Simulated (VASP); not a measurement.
# GaP (Imm2) in VASP: further runs

Runs on GaP. Level: LDA. Tasks: single point.

Program: VASP 6.6.1. These are calculated values, not measurements. Logs are shortened: lines on timing, memory, paths and dates and some standing lists are left out, and cuts for length are marked.

## 1. The cell of the first run

Symmetry: Imm2, No. 44, orthorhombic system. The conventional cell has a = 3.774 Å, b = 3.835 Å, c = 5.337 Å, α = 90.00°, β = 90.00°, γ = 90.00°. Ga (site symmetry mm2) has 4 P at 2.32 to 2.33 Å within 3.1 Å. P (site symmetry mm2) has 4 Ga at 2.32 to 2.33 Å within 3.1 Å.

## 2. Single point, LDA (strained cell)

The input, INCAR:

```
SYSTEM = GaP
ALGO = Normal
EDIFF = 1E-6
ENCUT = 500
GGA = CA
GGA_COMPAT = .False.
ISIF = 2
ISMEAR = 0
LASPH = .True.
LCHARG = .False.
LREAL = .False.
LWAVE = .False.
NBANDS = 16
NELM = 120
PREC = Accurate
SIGMA = 0.02
```

The input, KPOINTS:

```
k-points
0
Gamma
  8 8 8
  0 0 0
```

The input, POSCAR:

```
GaP
1.0
    0.0215656502      2.6903148588      2.6687492086
    2.6903148588      0.0215656502      2.6687492086
    2.7118805089      2.7118805089     -0.0000000001
Ga P
1 1
Direct
    0.0012058469      0.0012058469     -0.0012058469
    0.2487941531      0.2487941531      0.2512058469
```

Potentials or basis: VASP PAW LDA potentials, release 64 (Ga_d, P).

On the command line:

```bash
$ cat potpaw_LDA.64/Ga_d/POTCAR potpaw_LDA.64/P/POTCAR > POTCAR
$ mpirun -np 1 vasp_std > vasp.out
```

OUTCAR:

```text
SYSTEM = GaP
   EDIFF = 1E-6
   ENCUT = 500
   GGA = CA
   ISIF = 2
   ISMEAR = 0
   LASPH = .True.
   LREAL = .False.
   NELM = 120
   PREC = Accurate

 ion  position               nearest neighbor table
   1  0.001  0.001  0.999-   2 2.32   2 2.32   2 2.33   2 2.33
   2  0.249  0.249  0.251-   1 2.32   1 2.32   1 2.33   1 2.33

  LATTYP: Found a body centered orthorhombic cell.
 ALAT       =     3.7741813254
 B/A-ratio  =     1.0161616161
 C/A-ratio  =     1.4142135624

  Lattice vectors:

 A1 = (   2.6903148587,   0.0215656501,  -2.6687492087)
 A2 = (  -2.6903148588,  -0.0215656502,  -2.6687492086)
 A3 = (   0.0215656502,   2.6903148588,   2.6687492086)

Analysis of symmetry for initial positions (statically):
=====================================================================
 Subroutine PRICEL returns:
 Original cell was already a primitive cell.

 Routine SETGRP: Setting up the symmetry group for a
 body centered orthorhombic supercell.

 Subroutine GETGRP returns: Found  4 space group operations
 (whereof  4 operations were pure point group operations)
 out of a pool of  8 trial point group operations.

The static configuration has the point symmetry C_2v.

Analysis of symmetry for dynamics (positions and initial velocities):
=====================================================================
 Subroutine PRICEL returns:
 Original cell was already a primitive cell.

 Routine SETGRP: Setting up the symmetry group for a
 body centered orthorhombic supercell.

 Subroutine GETGRP returns: Found  4 space group operations
 (whereof  4 operations were pure point group operations)
 out of a pool of  8 trial point group operations.

The dynamic configuration has the point symmetry C_2v.

 Subroutine INISYM returns: Found  4 space group operations
 (whereof  4 operations are pure point group operations),
 and found     1 'primitive' translations

----------------------------------------------------------------------------------------

                                     Primitive cell

  volume of cell :      38.6292

  direct lattice vectors                    reciprocal lattice vectors
     0.021565650  2.690314859  2.668749209    -0.187353686  0.187353686  0.187353686
     2.690314859  0.021565650  2.668749209     0.187353686 -0.187353686  0.187353686
     2.711880509  2.711880509 -0.000000000     0.184373905  0.184373905 -0.187353686

  length of vectors
     3.789522589  3.789522589  3.835178195     0.324506102  0.324506102  0.321074567

  position of ions in fractional coordinates (direct lattice)
     0.001205847  0.001205847  0.998794153
     0.248794153  0.248794153  0.251205847

  ion indices of the primitive-cell ions
   primitive index   ion index
                 1           1
                 2           2

----------------------------------------------------------------------------------------

 KPOINTS: k-points

Automatic generation of k-mesh.
 Grid dimensions read from file:
 generate k-points for:    8    8    8

 Generating k-lattice:

  Cartesian coordinates                     Fractional coordinates (reciprocal lattice)
    -0.023419211  0.023419211  0.023419211     0.125000000  0.000000000 -0.000000000
     0.023419211 -0.023419211  0.023419211     0.000000000  0.125000000 -0.000000000
     0.023046738  0.023046738 -0.023419211     0.000000000  0.000000000  0.125000000

  Length of vectors
     0.040563263  0.040563263  0.040134321

  Shift w.r.t. Gamma in fractional coordinates (k-lattice)
     0.000000000  0.000000000  0.000000000

 Subroutine IBZKPT returns following result:
 ===========================================

 Found     95 irreducible k-points:

 Following reciprocal coordinates:
            Coordinates               Weight
  0.000000  0.000000  0.000000      1.000000
  0.125000  0.000000  0.000000      4.000000
  0.250000  0.000000  0.000000      4.000000
  0.375000 -0.000000  0.000000      4.000000
  0.500000  0.000000  0.000000      2.000000
  0.125000  0.125000  0.000000      2.000000
[... 16 lines left out ...]
  0.125000  0.000000  0.125000      4.000000
  0.250000 -0.000000  0.125000      8.000000
 [... further k-points ...]
   k-points           NKPTS =     95   k-points in BZ     NKDIM =     95   number of bands    NBANDS=     16
   number of dos      NEDOS =    301   number of ions     NIONS =      2
   total plane-waves  NPLWV =  21952
   dimension x,y,z NGX =    28 NGY =   28 NGZ =   28
   dimension x,y,z NGXF=    56 NGYF=   56 NGZF=   56
   ions per type =               1   1
   NGX,Y,Z   is equivalent  to a cutoff of  12.28, 12.28, 12.14 a.u.
   NGXF,Y,Z  is equivalent  to a cutoff of  24.57, 24.57, 24.27 a.u.
 SYSTEM =  GaP
   PREC   = accura    normal or accurate (medium, high low for compatibility)
   ISTART =      0    job   : 0-new  1-cont  2-samecut
   ICHARG =      2    charge: 1-file 2-atom 10-const
   ISPIN  =      1    spin polarized calculation?
   LNONCOLLINEAR =      F non collinear calculations
   LSORBIT =      F    spin-orbit coupling
   LASPH  =      T    aspherical Exc in radial PAW
   ENCUT  =  500.0 eV  36.75 Ry    6.06 a.u.   6.91  6.91  6.99*2*pi/ulx,y,z
   NELM   =    120;   NELMIN=  2; NELMDL= -5     # of ELM steps
   EDIFF  = 0.1E-05   stopping-criterion for ELM
   LREAL  =      F    real-space projection
   EDIFFG = 0.1E-04   stopping-criterion for IOM
   NSW    =      0    number of steps for IOM
   IBRION =     -1    ionic relax: 0-MD 1-quasi-New 2-CG
   NFREE  =      0    steps in history (QN), initial steepest desc. (CG)
   ISIF   =      2    stress and relaxation
   ISYM   =      2    0-nonsym 1-usesym 2-fastsym
   POTIM  = 0.5000    time-step for ionic-motion
   TEBEG  =    0.0;   TEEND  =   0.0 temperature during run
   PSTRESS=    0.0 pullay stress
   NELECT =      18.0000    total number of electrons
   NUPDOWN=      -1.0000    fix difference up-down
   EMIN   =  10.00;   EMAX   =-10.00  energy-range for DOS
   EFERMI =   0.00;   METHOD = LEGACY
   ISMEAR =     0;   SIGMA  =   0.02  broadening in eV -4-tet -1-fermi 0-gaus
   EFERMI_NEDOS =   21; number of points for ismear=-14 and -15
   IALGO  =     38    algorithm
   IMIX   =      4    mixing-type and parameters
     AMIX     =   0.40;   BMIX     =  1.00
     AMIX_MAG =   1.60;   BMIX_MAG =  1.00
  volume/ion in A,a.u.               =      19.31       130.34
  Fermi-wavevector in a.u.,A,eV,Ry     =   1.269191  2.398423 21.916887  1.610846
  Thomas-Fermi vector in A             =   2.402245
   LORBIT       =      0    0 simple, 1 ext, 2 COOP (PROOUT), +10 PAW based schemes
   GGA     = CA    functional components
   LHFCALC =     F    Hartree Fock is set to
   AEXX    =    0.0000 exact exchange contribution
   IVDW    =     0    specifies the selected vdW correction
   LEPSILON=     F    determine dielectric tensor
   LRPA    =     F    only Hartree local field effects (RPA)
 non-spin polarized calculation
 Gauss-broadening in eV      SIGMA  =   0.02
  energy-cutoff  :      500.00
  volume of cell :       38.63
 maximum number of plane-waves:       994
   NGX = 13   NGY = 13   NGZ = 13

 number of electron      17.9999992 magnetization

 Free energy of the ion-electron system (eV)
  ---------------------------------------------------
  ext. energy  EPLUGINS =         0.00000000
  ---------------------------------------------------
  free energy    TOTEN  =       -10.44537475 eV

  energy without entropy =      -10.44537475  energy(sigma->0) =      -10.44537475

 E-fermi :   5.2205     XC(G=0): -10.3745

 val. band max:        5.0527511874   @ k =   0.0000   0.0000   0.0000
 cond. band min:       6.2952267274   @ k =   0.5000   0.5000   0.0000
 fundamental gap:      1.2424755400
 Fermi energy:         5.2205153851

 k-point     1 :       0.0000    0.0000    0.0000
  band No.  band energies     occupation
      1      -9.7959      2.00000
      2      -9.7953      2.00000
      3      -9.7934      2.00000
      4      -9.6824      2.00000
      5      -9.6816      2.00000
      6      -7.8711      2.00000
[... 8 lines left out ...]
     15      14.7909      0.00000
     16      14.9373      0.00000

 k-point     2 :       0.1250    0.0000    0.0000
  band No.  band energies     occupation
      1      -9.8113      2.00000
      2      -9.7898      2.00000
      3      -9.7886      2.00000
      4      -9.6825      2.00000
      5      -9.6817      2.00000
      6      -7.6532      2.00000
[... 8 lines left out ...]
     15      14.2316      0.00000
     16      14.6733      0.00000

 k-point     3 :       0.2500    0.0000    0.0000
  band No.  band energies     occupation
      1      -9.8461      2.00000
      2      -9.7780      2.00000
      3      -9.7770      2.00000
      4      -9.6808      2.00000
      5      -9.6803      2.00000
      6      -7.0332      2.00000
[... 8 lines left out ...]
     15      14.0380      0.00000
     16      14.7735      0.00000

 k-point     4 :       0.3750   -0.0000    0.0000
  band No.  band energies     occupation
      1      -9.8770      2.00000
      2      -9.7693      2.00000
      3      -9.7683      2.00000
      4      -9.6761      2.00000
      5      -9.6757      2.00000
      6      -6.1528      2.00000
[... 8 lines left out ...]
     15      15.1627      0.00000
     16      15.3265      0.00000

 k-point     5 :       0.5000    0.0000    0.0000
  band No.  band energies     occupation
      1      -9.8890      2.00000
      2      -9.7667      2.00000
      3      -9.7657      2.00000
      4      -9.6731      2.00000
      5      -9.6728      2.00000
      6      -5.5916      2.00000
[... 8 lines left out ...]
     15      16.7761      0.00000
     16      16.9135      0.00000

 k-point     6 :       0.1250    0.1250    0.0000
  band No.  band energies     occupation
      1      -9.8192      2.00000
      2      -9.7857      2.00000
      3      -9.7846      2.00000
      4      -9.6876      2.00000
      5      -9.6778      2.00000
      6      -7.5822      2.00000
[... 8 lines left out ...]
     15      15.0449      0.00000
     16      15.0710      0.00000

 k-point     7 :       0.2500    0.1250    0.0000
  band No.  band energies     occupation
      1      -9.8465      2.00000
      2      -9.7756      2.00000
      3      -9.7722      2.00000
      4      -9.6914      2.00000
      5      -9.6743      2.00000
      6      -7.0968      2.00000
[... 8 lines left out ...]
     15      15.0042      0.00000
     16      16.1341      0.00000

 k-point     8 :       0.3750    0.1250    0.0000
  band No.  band energies     occupation
      1      -9.8739      2.00000
      2      -9.7676      2.00000
      3      -9.7620      2.00000
      4      -9.6891      2.00000
      5      -9.6709      2.00000
      6      -6.2863      2.00000
[... 8 lines left out ...]
     15      15.8331      0.00000
     16      15.9215      0.00000

 k-point     9 :       0.5000    0.1250    0.0000
  band No.  band energies     occupation
      1      -9.8890      2.00000
      2      -9.7640      2.00000
      3      -9.7587      2.00000
      4      -9.6815      2.00000
      5      -9.6713      2.00000
      6      -5.5135      2.00000
[... 8 lines left out ...]
     15      16.7793      0.00000
     16      17.1212      0.00000
[... 172 lines left out ...]
 k-point    19 :       0.5000    0.3750    0.0000
  band No.  band energies     occupation
      1      -9.9159      2.00000
      2      -9.7335      2.00000
      3      -9.7239      2.00000
      4      -9.7175      2.00000
      5      -9.6596      2.00000
      6      -4.8694      2.00000
[... 8 lines left out ...]
     15      17.1296      0.00000
     16      18.4554      0.00000

 k-point    20 :      -0.3750    0.3750    0.0000
  band No.  band energies     occupation
      1      -9.9071      2.00000
      2      -9.7447      2.00000
      3      -9.7286      2.00000
      4      -9.7059      2.00000
      5      -9.6674      2.00000
      6      -4.6392      2.00000
[... 8 lines left out ...]
     15      15.3904      0.00000
     16      19.9884      0.00000

 k-point    21 :       0.5000    0.5000    0.0000
  band No.  band energies     occupation
      1      -9.9247      2.00000
      2      -9.7266      2.00000
      3      -9.7222      2.00000
      4      -9.7180      2.00000
      5      -9.6557      2.00000
      6      -4.6209      2.00000
[... 8 lines left out ...]
     15      17.5179      0.00000
     16      18.1107      0.00000

 k-point    22 :       0.0000    0.0000    0.1250
  band No.  band energies     occupation
      1      -9.8099      2.00000
      2      -9.7907      2.00000
      3      -9.7888      2.00000
      4      -9.6827      2.00000
      5      -9.6814      2.00000
      6      -7.6589      2.00000
[... 8 lines left out ...]
     15      14.2157      0.00000
     16      14.6339      0.00000

 k-point    23 :       0.1250    0.0000    0.1250
  band No.  band energies     occupation
      1      -9.8210      2.00000
      2      -9.7850      2.00000
      3      -9.7831      2.00000
      4      -9.6866      2.00000
      5      -9.6785      2.00000
      6      -7.5863      2.00000
[... 8 lines left out ...]
     15      15.0282      0.00000
     16      15.1522      0.00000

 k-point    24 :       0.2500   -0.0000    0.1250
  band No.  band energies     occupation
      1      -9.8482      2.00000
      2      -9.7745      2.00000
      3      -9.7715      2.00000
      4      -9.6904      2.00000
      5      -9.6750      2.00000
      6      -7.0993      2.00000
[... 8 lines left out ...]
     15      15.0904      0.00000
     16      16.0955      0.00000

 [... further k-points ...]

------------------------ aborting loop because EDIFF is reached ----------------------------------------

  FORCE on cell =-STRESS in cart. coord.  units (eV):
  Direction    XX          YY          ZZ          XY          YZ          ZX
  --------------------------------------------------------------------------------------
  -------------------------------------------------------------------------------------
  Total        0.2857513      0.2857513      0.4314960     -0.2767499      0.0000000      0.0000000
  in kB       11.8517582     11.8517582     17.8966293    -11.4784160      0.0000000      0.0000000
  external PRESSURE =      13.8667153 kB  Pullay stress =       0.0000000 kB

 VOLUME and BASIS-vectors are now :
 -----------------------------------------------------------------------------
  energy-cutoff  :      500.00
  volume of cell :       38.63
      direct lattice vectors                 reciprocal lattice vectors
     0.021565650  2.690314859  2.668749209    -0.187353686  0.187353686  0.187353686
     2.690314859  0.021565650  2.668749209     0.187353686 -0.187353686  0.187353686
     2.711880509  2.711880509 -0.000000000     0.184373905  0.184373905 -0.187353686

 POSITION                                       TOTAL-FORCE (eV/Angst)
 -----------------------------------------------------------------------------------
      2.71188      2.71188      0.00644         0.000000      0.000000      0.000345
      1.35594      1.35594      1.32794        -0.000000     -0.000000     -0.000345
 -----------------------------------------------------------------------------------
    total drift:                                0.000000      0.000000      0.000141

  FREE ENERGIE OF THE ION-ELECTRON SYSTEM (eV)
  ---------------------------------------------------
  free  energy   TOTEN  =       -10.4453747481 eV

  energy  without entropy=      -10.4453747481  energy(sigma->0) =      -10.44537475
```

Run time: 38 s. Hardware: 1 thread of Intel Xeon 8259CL, shared host; peak memory 0.18 GiB.

What came out:

| Property | Result |
| --- | --- |
| Free energy | -10.4454 eV |
| Pressure | 1.4 GPa |
| Band gap on the k mesh | 1.24 eV (least direct gap 1.96 eV) |

Levels at points of the mesh, in eV from the valence-band top:
```
           k point  band 7  band 8  band 9  band 10  band 11  band 12
(0.00, 0.00, 0.00)   -0.13   -0.02    0.00     1.96     3.64     3.73
(0.50, 0.00, 0.00)   -7.02   -1.36   -1.23     1.52     4.47     4.59
(0.50, 0.50, 0.00)   -7.08   -3.07   -2.86     1.24     1.60    10.71
(0.00, 0.00, 0.50)   -7.05   -1.22   -1.20     1.69     4.60     4.61
(0.50, 0.00, 0.50)   -7.14   -2.91   -2.91     1.37     1.61    10.71
```

Caveat: the cell differs from its parent crystal (strained cell). A k mesh can miss the band edges.

## 3. Single point, LDA (strained cell)

The input, INCAR:

```
SYSTEM = GaP
PREC = Accurate
ENCUT = 500
EDIFF = 1E-6
ISMEAR = 0
SIGMA = 0.02
LREAL = .FALSE.
LASPH = .TRUE.
NELM = 120
ALGO = Normal
ISIF = 2
LWAVE = .FALSE.
LCHARG = .FALSE.
GGA = CA
NBANDS = 16
GGA_COMPAT = .FALSE.
```

The input, KPOINTS:

```
Automatic mesh
0
G
  8 8 8
  0 0 0
```

The input, POSCAR:

```
GaP
1.0
    0.0212232290      2.6899724376      2.6687492086
    2.6899724376      0.0212232290      2.6687492086
    2.7111956666      2.7111956666      0.0000000000
Ga P
1 1
Direct
    0.0011956240      0.0011956240     -0.0011956240
    0.2488043760      0.2488043760      0.2511956240
```

Potentials or basis: VASP PAW LDA potentials, release 64 (Ga_d, P).

On the command line:

```bash
$ cat potpaw_LDA.64/Ga_d/POTCAR potpaw_LDA.64/P/POTCAR > POTCAR
$ mpirun -np 1 vasp_std > vasp.out
```

It took 34 s on 1 thread of Intel Xeon 8259CL, shared host; peak memory 0.18 GiB.

Results (log left out):

* Free energy: -10.4454 eV
* Pressure: 1.4 GPa
* Band gap on the k mesh: 1.24 eV (least direct gap 1.96 eV)

Stress tensor (GPa, compression positive):
```
 1.21 -1.13  0.00
-1.13  1.21  0.00
 0.00  0.00  1.81
```

Levels at points of the mesh, in eV from the valence-band top:
```
           k point  band 7  band 8  band 9  band 10  band 11  band 12
(0.00, 0.00, 0.00)   -0.13   -0.02    0.00     1.96     3.64     3.73
(0.50, 0.00, 0.00)   -7.02   -1.35   -1.23     1.52     4.47     4.59
(0.50, 0.50, 0.00)   -7.08   -3.07   -2.86     1.24     1.60    10.72
(0.00, 0.00, 0.50)   -7.06   -1.22   -1.20     1.69     4.60     4.61
(0.50, 0.00, 0.50)   -7.14   -2.91   -2.91     1.37     1.61    10.71
```

Caveat: the cell differs from its parent crystal (strained cell). A k mesh can miss the band edges.
